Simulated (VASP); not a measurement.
A run of VASP 6.6.1 is set up as follows.

Contents of INCAR:

```
PREC = Accurate ; ENCUT = 500
EDIFF = 1E-7 ; ISMEAR = -1
SIGMA = 0.1 ; LREAL = F
LASPH = T ; NELM = 120
ALGO = Normal ; ISIF = 3
LWAVE = F ; LCHARG = F
GGA = CA ; IBRION = 2
NSW = 60 ; EDIFFG = -0.005
PSTRESS = 310.0 ; GGA_COMPAT = F
NELMIN = 4
```

The input KPOINTS:

```
Automatic mesh
0
Gamma
  16 16 9
```

Contents of POSCAR:

```
As
1.0
    2.7542299037      0.0000000000      0.0000000000
   -1.3771149519      2.3852330645      0.0000000000
    0.0000000000      0.0000000000      4.4618524440
As
2
Direct
    0.3333333333      0.6666666667      0.2500000000
    0.6666666667      0.3333333333      0.7500000000
```

Potentials or basis: VASP PAW LDA potentials, release 64 (As).

The run is started by

```bash
$ cat potpaw_LDA.64/As/POTCAR > POTCAR
$ mpirun -np 1 vasp_std > vasp.out
```

Q: Estimate the relaxed cell.

A: a = 2.791 Å, b = 2.791 Å, c = 4.366 Å, α = 90.00°, β = 90.00°, γ = 120.00°.

Q: Estimate the band gap on the k mesh.

A: Zero (bands 5 and 6 overlap by 10.22 eV).

The path:
| step | energy change (eV) | largest force (eV/Å) | pressure (GPa) | volume (Å³) |
| --- | --- | --- | --- | --- |
| 1 | 0.0000 | 0.0000 | 32.02 | 29.31 |
| 2 | -0.0835 | 0.0000 | 29.12 | 29.71 |
| 3 | -0.0907 | 0.0000 | 28.87 | 29.74 |
| 4 | -0.0654 | 0.0000 | 29.94 | 29.59 |
| 5 | -0.0564 | 0.0000 | 30.29 | 29.55 |
| 6 | -0.0556 | 0.0000 | 30.33 | 29.54 |
| 7 | -0.0381 | 0.0000 | 30.98 | 29.45 |

Caveat: the cell is relaxed towards a set pressure, so the run minimises the enthalpy, not the energy.

Time and hardware: the LDA cell relaxation behind this (2 atoms in its input) took 78 s on one MPI rank of Intel Xeon 8481C. The host was shared with other jobs.
